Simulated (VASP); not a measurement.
# TiO2 (C2/m) in VASP: single point with PBE

Aim: the single point of TiO2 with PBE.

Program: VASP 6.6.1. These are calculated values, not measurements. Logs are shortened: lines on timing, memory, paths and dates and some standing lists are left out, and cuts for length are marked.

**1. The cell of the first run**

Symmetry: C2/m, No. 12, monoclinic system. The conventional cell has a = 12.307 Å, b = 3.767 Å, c = 6.616 Å, α = 90.00°, β = 106.95°, γ = 90.00°. Ti (site symmetry m) has 6 O at 1.78 to 2.34 Å within 2.4 Å. Within 2.5 Å of Ti (site symmetry m) lie 6 O at 1.86 to 2.16 Å. Within 2.7 Å of O (site symmetry m) lie 3 Ti at 1.86 to 2.16 Å and 2 O at 2.54 to 2.67 Å. O (site symmetry m) has 3 Ti at 1.94 to 2.03 Å and 2 O at 2.53 Å within 2.6 Å. Within 2.4 Å of O (site symmetry m) lie 2 Ti at 1.78 to 1.87 Å. Within 2.8 Å of O (site symmetry m) lie 4 Ti at 1.96 to 2.34 Å and 5 O at 2.53 to 2.71 Å.

**2. Single point, PBE**

INCAR reads:

```
  PREC = Accurate
  ENCUT = 520
  EDIFF = 1E-7
  ISMEAR = 0
  SIGMA = 0.05
  LREAL = Auto
  LASPH = True
  NELM = 100
  ALGO = Normal
  ISIF = 2
  LWAVE = False
  LCHARG = True
  GGA = PE
  LELF = True
  LVHAR = True
  NBANDS = 222
```

KPOINTS reads:

```
regular mesh
0
Gamma
  2 2 1
```

POSCAR reads:

```
TiO2
1.0
    0.0000000000     -7.5338730000      0.0000000000
   -4.2252510000     -1.8834680000     -6.3289670000
    8.0819030000     -1.8834680000     -6.3289670000
Ti O
16 32
Direct
    0.1790600000      0.8371660000      0.4465950000
    0.6790600000      0.8371660000      0.4465950000
    0.4290600000      0.3371660000      0.9465950000
    0.9290600000      0.3371660000      0.9465950000
    0.1776000000      0.5448710000      0.7447300000
    0.4276000000      0.0448710000      0.2447300000
    0.6776000000      0.5448710000      0.7447300000
    0.9276000000      0.0448710000      0.2447300000
    0.0709400000      0.6628340000      0.0534050000
    0.5709410000      0.6628320000      0.0534050000
    0.3209400000      0.1628340000      0.5534050000
    0.8209400000      0.1628340000      0.5534050000
    0.0724000000      0.9551290000      0.7552700000
    0.3224000000      0.4551290000      0.2552700000
    0.5724000000      0.9551290000      0.7552700000
    0.8224000000      0.4551290000      0.2552700000
    0.0924950000      0.7566570000      0.8733630000
    0.3424950000      0.2566570000      0.3733630000
    0.5924950000      0.7566570000      0.8733630000
    0.8424950000      0.2566570000      0.3733630000
    0.1766510000      0.0086280000      0.2847680000
    0.6766510000      0.0086290000      0.2847680000
    0.4266510000      0.5086290000      0.7847680000
    0.9266510000      0.5086290000      0.7847670000
    0.0011770000      0.8648350000      0.1304570000
    0.5011770000      0.8648340000      0.1304570000
    0.2511770000      0.3648340000      0.6304570000
    0.7511770000      0.3648340000      0.6304570000
    0.1575050000      0.7433430000      0.6266370000
    0.4075050000      0.2433420000      0.1266370000
    0.6575050000      0.7433420000      0.6266370000
    0.9075050000      0.2433420000      0.1266370000
    0.0868750000      0.0897380000      0.5627620000
    0.3368750000      0.5897380000      0.0627620000
    0.5868750000      0.0897380000      0.5627620000
    0.8368750000      0.5897390000      0.0627610000
    0.2488230000      0.6351650000      0.3695430000
    0.7488230000      0.6351660000      0.3695430000
    0.4988230000      0.1351650000      0.8695430000
    0.9988230000      0.1351650000      0.8695430000
    0.1631250000      0.4102610000      0.9372390000
    0.4131250000      0.9102610000      0.4372390000
    0.6631250000      0.4102610000      0.9372390000
    0.9131250000      0.9102610000      0.4372390000
    0.0733490000      0.4913720000      0.2152320000
    0.5733490000      0.4913710000      0.2152320000
    0.3233490000      0.9913710000      0.7152320000
    0.8233490000      0.9913710000      0.7152330000
```

Potentials or basis: VASP PAW PBE potentials, release 64 (Ti_sv, O).

Started as:

```
$ cat potpaw_PBE.64/Ti_sv/POTCAR potpaw_PBE.64/O/POTCAR > POTCAR
$ mpirun -np 1 vasp_std > vasp.out
```

OUTCAR:

```text
PREC = Accurate
   ENCUT = 520
   EDIFF = 1E-7
   ISMEAR = 0
   LREAL = Auto
   LASPH = True
   NELM = 100
   ISIF = 2
   GGA = PE

 ion  position               nearest neighbor table
   1  0.179  0.837  0.447-  37 1.78  29 1.93  42 1.96  44 1.96  21 2.03  33 2.34
   2  0.679  0.837  0.447-  38 1.78  31 1.93  44 1.96  42 1.96  22 2.03  35 2.34
   3  0.429  0.337  0.947-  39 1.78  30 1.93  43 1.96  41 1.96  23 2.03  34 2.34
   4  0.929  0.337  0.947-  40 1.78  32 1.93  41 1.96  43 1.96  24 2.03  36 2.34
   5  0.178  0.545  0.745-  29 1.86  27 1.87  24 1.94  23 1.94  41 2.16  17 2.16
   6  0.428  0.045  0.245-  30 1.86  26 1.87  22 1.94  21 1.94  42 2.16  18 2.16
[... 8 lines left out ...]
  15  0.572  0.955  0.755-  19 1.86  39 1.87  48 1.94  47 1.94  35 2.16  31 2.16
  16  0.822  0.455  0.255-  20 1.86  38 1.87  46 1.94  45 1.94  36 2.16  32 2.16
  17  0.092  0.757  0.873-  13 1.86   9 1.93   5 2.16
[... 17 lines left out ...]
  35  0.587  0.090  0.563-  12 1.96  11 1.96  15 2.16   2 2.34
  36  0.837  0.590  0.063-  10 1.96   9 1.96  16 2.16   4 2.34
  37  0.249  0.635  0.370-   1 1.78  14 1.87
  38  0.749  0.635  0.370-   2 1.78  16 1.87
  39  0.499  0.135  0.870-   3 1.78  15 1.87
  40  0.999  0.135  0.870-   4 1.78  13 1.87
  41  0.163  0.410  0.937-   4 1.96   3 1.96   5 2.16   9 2.34
  42  0.413  0.910  0.437-   1 1.96   2 1.96   6 2.16  11 2.34
  43  0.663  0.410  0.937-   3 1.96   4 1.96   7 2.16  10 2.34
  44  0.913  0.910  0.437-   2 1.96   1 1.96   8 2.16  12 2.34
  45  0.073  0.491  0.215-  14 1.94  16 1.94   9 2.03
  46  0.573  0.491  0.215-  16 1.94  14 1.94  10 2.03
  47  0.323  0.991  0.715-  15 1.94  13 1.94  11 2.03
  48  0.823  0.991  0.715-  13 1.94  15 1.94  12 2.03

  Warning from LATTYP: Got some problem with cell dimensions!
  Tried to take original basis but could not verify dimensions!
  LATTYP: Found a triclinic cell.
 ALAT       =     7.5338730000
 B/A-ratio  =     2.3097419983
 C/A-ratio  =     1.2580736102
 COS(alpha) =     0.0002293292
 COS(beta)  =     0.5961495632
 COS(gamma) =     0.6494231541

  Lattice vectors:

 A1 = (   0.0000000000,  -7.5338730000,   0.0000000000)
 A2 = (   3.8566520000, -11.3008090000, -12.6579340000)
 A3 = (   4.2252510000,  -5.6504050000,   6.3289670000)

Analysis of symmetry for initial positions (statically):
=====================================================================
 Subroutine PRICEL returns following result:

  LATTYP: Found a base centered monoclinic cell.
 ALAT       =    12.3071540000
 B/A-ratio  =     0.3060769777
 C/A-ratio  =     0.5375907576
 COS(beta)  =    -0.2914546766

  Lattice vectors:

 A1 = (  -6.1535770000,  -1.8834682500,   0.0000000000)
 A2 = (  -6.1535770000,   1.8834682500,   0.0000000000)
 A3 = (   1.9283260000,   0.0000002500,  -6.3289670000)

   4 primitive cells build up your supercell.

 Routine SETGRP: Setting up the symmetry group for a
 triclinic supercell.

 Subroutine GETGRP returns: Found  2 space group operations
 (whereof  2 operations were pure point group operations)
 out of a pool of  2 trial point group operations.

The static configuration has the point symmetry S_2 .

Analysis of symmetry for dynamics (positions and initial velocities):
=====================================================================
 Subroutine PRICEL returns following result:

  LATTYP: Found a base centered monoclinic cell.
 ALAT       =    12.3071540000
 B/A-ratio  =     0.3060769777
 C/A-ratio  =     0.5375907576
 COS(beta)  =    -0.2914546766

  Lattice vectors:

 A1 = (  -6.1535770000,  -1.8834682500,   0.0000000000)
 A2 = (  -6.1535770000,   1.8834682500,   0.0000000000)
 A3 = (   1.9283260000,   0.0000002500,  -6.3289670000)

   4 primitive cells build up your supercell.

 Routine SETGRP: Setting up the symmetry group for a
 triclinic supercell.

 Subroutine GETGRP returns: Found  2 space group operations
 (whereof  2 operations were pure point group operations)
 out of a pool of  2 trial point group operations.

The dynamic configuration has the point symmetry S_2 .

 Subroutine INISYM returns: Found  2 space group operations
[... 27 lines left out ...]
     0.132811000  0.132811000  0.004708000
     0.736511000  0.736511000  0.347500000
     0.638069000  0.638070000  0.706603000

  ion indices of the primitive-cell ions
   primitive index   ion index
                 1           1
                 2           6
                 3          11
                 4          13
                 5          17
                 6          21
                 7          25
                 8          29
                 9          33
                10          37
                11          42
                12          47

----------------------------------------------------------------------------------------

 KPOINTS: regular mesh

Automatic generation of k-mesh.
 Grid dimensions read from file:
 generate k-points for:    2    2    1

 Generating k-lattice:

  Cartesian coordinates                     Fractional coordinates (reciprocal lattice)
     0.000000000 -0.066366927  0.019750456     0.500000000 -0.000000000 -0.000000000
    -0.040626777  0.000000000 -0.051879188     0.000000000  0.500000000  0.000000000
     0.081253554  0.000000000 -0.054245291     0.000000000  0.000000000  1.000000000

  Length of vectors
     0.069243408  0.065893742  0.097696938

  Shift w.r.t. Gamma in fractional coordinates (k-lattice)
     0.000000000  0.000000000  0.000000000

 Subroutine IBZKPT returns following result:
 ===========================================

 Found      4 irreducible k-points:

 Following reciprocal coordinates:
            Coordinates               Weight
  0.000000  0.000000  0.000000      1.000000
  0.500000 -0.000000 -0.000000      1.000000
  0.000000  0.500000  0.000000      1.000000
  0.500000  0.500000 -0.000000      1.000000
   k-points           NKPTS =      4   k-points in BZ     NKDIM =      4   number of bands    NBANDS=    222
   number of dos      NEDOS =    301   number of ions     NIONS =     48
   total plane-waves  NPLWV = 268800
   dimension x,y,z NGX =    56 NGY =   60 NGZ =   80
   dimension x,y,z NGXF=   112 NGYF=  120 NGZF=  160
   ions per type =              16  32
   NGX,Y,Z   is equivalent  to a cutoff of  12.36, 12.72, 12.74 a.u.
   NGXF,Y,Z  is equivalent  to a cutoff of  24.71, 25.45, 25.49 a.u.
 SYSTEM =  unknown system
   PREC   = accura    normal or accurate (medium, high low for compatibility)
   ISTART =      0    job   : 0-new  1-cont  2-samecut
   ICHARG =      2    charge: 1-file 2-atom 10-const
   ISPIN  =      1    spin polarized calculation?
   LNONCOLLINEAR =      F non collinear calculations
   LSORBIT =      F    spin-orbit coupling
   LASPH  =      T    aspherical Exc in radial PAW
   ENCUT  =  520.0 eV  38.22 Ry    6.18 a.u.  14.01 14.58 19.40*2*pi/ulx,y,z
   NELM   =    100;   NELMIN=  2; NELMDL= -5     # of ELM steps
   EDIFF  = 0.1E-06   stopping-criterion for ELM
   LREAL  =      T    real-space projection
   EDIFFG = 0.1E-05   stopping-criterion for IOM
   NSW    =      0    number of steps for IOM
   IBRION =     -1    ionic relax: 0-MD 1-quasi-New 2-CG
   NFREE  =      0    steps in history (QN), initial steepest desc. (CG)
   ISIF   =      2    stress and relaxation
   ISYM   =      2    0-nonsym 1-usesym 2-fastsym
   POTIM  = 0.5000    time-step for ionic-motion
   TEBEG  =    0.0;   TEEND  =   0.0 temperature during run
   PSTRESS=    0.0 pullay stress
   NELECT =     384.0000    total number of electrons
   NUPDOWN=      -1.0000    fix difference up-down
   EMIN   =  10.00;   EMAX   =-10.00  energy-range for DOS
   EFERMI =   0.00;   METHOD = LEGACY
   ISMEAR =     0;   SIGMA  =   0.05  broadening in eV -4-tet -1-fermi 0-gaus
   EFERMI_NEDOS =   21; number of points for ismear=-14 and -15
   IALGO  =     38    algorithm
   IMIX   =      4    mixing-type and parameters
     AMIX     =   0.40;   BMIX     =  1.00
     AMIX_MAG =   1.60;   BMIX_MAG =  1.00
  volume/ion in A,a.u.               =      12.23        82.50
  Fermi-wavevector in a.u.,A,eV,Ry     =   1.421289  2.685846 27.484608  2.020062
  Thomas-Fermi vector in A             =   2.542114
   LORBIT       =      0    0 simple, 1 ext, 2 COOP (PROOUT), +10 PAW based schemes
   GGA     = PE    functional components
   LHFCALC =     F    Hartree Fock is set to
   AEXX    =    0.0000 exact exchange contribution
   IVDW    =     0    specifies the selected vdW correction
   LEPSILON=     F    determine dielectric tensor
   LRPA    =     F    only Hartree local field effects (RPA)
 non-spin polarized calculation
 Gauss-broadening in eV      SIGMA  =   0.05
  energy-cutoff  :      520.00
  volume of cell :      586.83
 maximum number of plane-waves:     15836
   NGX = 27   NGY = 29   NGZ = 39

 number of electron     384.0000033 magnetization

 Free energy of the ion-electron system (eV)
  ---------------------------------------------------
  ext. energy  EPLUGINS =         0.00000000
  ---------------------------------------------------
  free energy    TOTEN  =      -431.23039953 eV

  energy without entropy =     -431.23039953  energy(sigma->0) =     -431.23039953

 E-fermi :   2.8329     XC(G=0): -10.2735

 val. band max:        2.4934214203   @ k =   0.0000   0.5000   0.0000
 cond. band min:       5.2301096863   @ k =   0.0000   0.0000   0.0000
 fundamental gap:      2.7366882660
 Fermi energy:         2.8328711779

 k-point     1 :       0.0000    0.0000    0.0000
  band No.  band energies     occupation
      1     -53.6841      2.00000
      2     -53.6827      2.00000
      3     -53.6799      2.00000
      4     -53.6797      2.00000
      5     -53.6731      2.00000
      6     -53.6726      2.00000
[... 817 lines left out ...]
    203       5.8321      0.00000
    204       5.8322      0.00000
 [bands above 204 left out]

------------------------ aborting loop because EDIFF is reached ----------------------------------------

  FORCE on cell =-STRESS in cart. coord.  units (eV):
  Direction    XX          YY          ZZ          XY          YZ          ZX
  --------------------------------------------------------------------------------------
  -------------------------------------------------------------------------------------
  Total       -2.3153308     -1.8702307     -2.3720264     -0.0645824     -0.0305728     -0.0341490
  in kB       -6.3214233     -5.1061904     -6.4762163     -0.1763258     -0.0834713     -0.0932351
  external PRESSURE =      -5.9679434 kB  Pullay stress =       0.0000000 kB

 VOLUME and BASIS-vectors are now :
 -----------------------------------------------------------------------------
  energy-cutoff  :      520.00
  volume of cell :      586.83
      direct lattice vectors                 reciprocal lattice vectors
     0.000000000 -7.533873000  0.000000000     0.000000000 -0.132733854  0.039500912
    -4.225251000 -1.883468000 -6.328967000    -0.081253554  0.000000000 -0.103758376
     8.081903000 -1.883468000 -6.328967000     0.081253554  0.000000000 -0.054245291

 POSITION                                       TOTAL-FORCE (eV/Angst)
 -----------------------------------------------------------------------------------
      0.07210     -3.76694     -8.12488         0.046991     -0.001259      0.100325
      0.07210     -7.53387     -8.12488         0.046991     -0.001259      0.100325
      6.22568     -5.65041     -8.12488         0.046991     -0.001259      0.100325
      6.22568     -9.41734     -8.12488         0.046991     -0.001259      0.100325
      3.71662     -3.76694     -8.16184         0.011379      0.017066      0.046148
      1.78829     -3.76694     -1.83288         0.011379      0.017066      0.046148
[... 40 lines left out ...]
      1.59164     -5.65040    -10.80103        -0.020914     -0.000398     -0.021023
      1.59165     -9.41734    -10.80104        -0.020914     -0.000398     -0.021023
 -----------------------------------------------------------------------------------
    total drift:                               -0.085261     -0.006785     -0.056299

  FREE ENERGIE OF THE ION-ELECTRON SYSTEM (eV)
  ---------------------------------------------------
  free  energy   TOTEN  =      -431.2303995268 eV

  energy  without entropy=     -431.2303995268  energy(sigma->0) =     -431.23039953
```

Run time: 26 min. Hardware: 1 thread of Intel Xeon Platinum 8259CL at 2.50GHz (Skylake/Cascade Lake), shared host; peak memory 0.75 GiB.

Results:

```
Free energy            : -431.2304 eV
Pressure               : -0.6 GPa
Largest force          : 0.111 eV/Å
Band gap on the k mesh : 2.74 eV
```

Forces on the atoms (eV/Å):
```
Ti   0.047 -0.001  0.100
Ti   0.047 -0.001  0.100
Ti   0.047 -0.001  0.100
Ti   0.047 -0.001  0.100
Ti   0.011  0.017  0.046
Ti   0.011  0.017  0.046
Ti   0.011  0.017  0.046
Ti   0.011  0.017  0.046
Ti  -0.047  0.001 -0.100
Ti  -0.047  0.001 -0.100
Ti  -0.047  0.001 -0.100
Ti  -0.047  0.001 -0.100
Ti  -0.011 -0.017 -0.046
Ti  -0.011 -0.017 -0.046
Ti  -0.011 -0.017 -0.046
Ti  -0.011 -0.017 -0.046
O   -0.008  0.000 -0.021
O   -0.008  0.000 -0.021
O   -0.008  0.000 -0.021
O   -0.008  0.000 -0.021
O    0.021  0.000  0.021
O    0.021  0.000  0.021
O    0.021  0.000  0.021
O    0.021  0.000  0.021
O    0.038 -0.004  0.011
O    0.038 -0.004  0.011
O    0.038 -0.004  0.011
O    0.038 -0.004  0.011
O    0.008  0.000  0.021
O    0.008  0.000  0.021
O    0.008  0.000  0.021
O    0.008  0.000  0.021
O    0.007 -0.003 -0.016
O    0.007 -0.003 -0.016
O    0.007 -0.003 -0.016
O    0.007 -0.003 -0.016
O   -0.038  0.004 -0.011
O   -0.038  0.004 -0.011
O   -0.038  0.004 -0.011
O   -0.038  0.004 -0.011
O   -0.007  0.003  0.016
O   -0.007  0.003  0.016
O   -0.007  0.003  0.016
O   -0.007  0.003  0.016
O   -0.021  0.000 -0.021
O   -0.021  0.000 -0.021
O   -0.021  0.000 -0.021
O   -0.021  0.000 -0.021
```

Levels at points of the mesh, in eV from the valence-band top:
| k point | band 189 | band 190 | band 191 | band 192 | band 193 | band 194 | band 195 | band 196 |
| --- | --- | --- | --- | --- | --- | --- | --- | --- |
| (0.00, 0.00, 0.00) | -0.14 | -0.14 | -0.06 | -0.06 | 2.74 | 2.99 | 3.00 | 3.00 |
| (0.50, 0.00, 0.00) | -0.12 | -0.12 | -0.03 | -0.03 | 3.08 | 3.08 | 3.10 | 3.10 |
| (0.00, 0.50, 0.00) | -0.20 | -0.11 | -0.08 | 0.00 | 2.82 | 2.82 | 3.09 | 3.09 |
| (0.50, 0.50, 0.00) | -0.19 | -0.19 | -0.12 | -0.12 | 3.06 | 3.06 | 3.07 | 3.07 |

Caveat: the k points lie up to 0.61 Å⁻¹ apart.
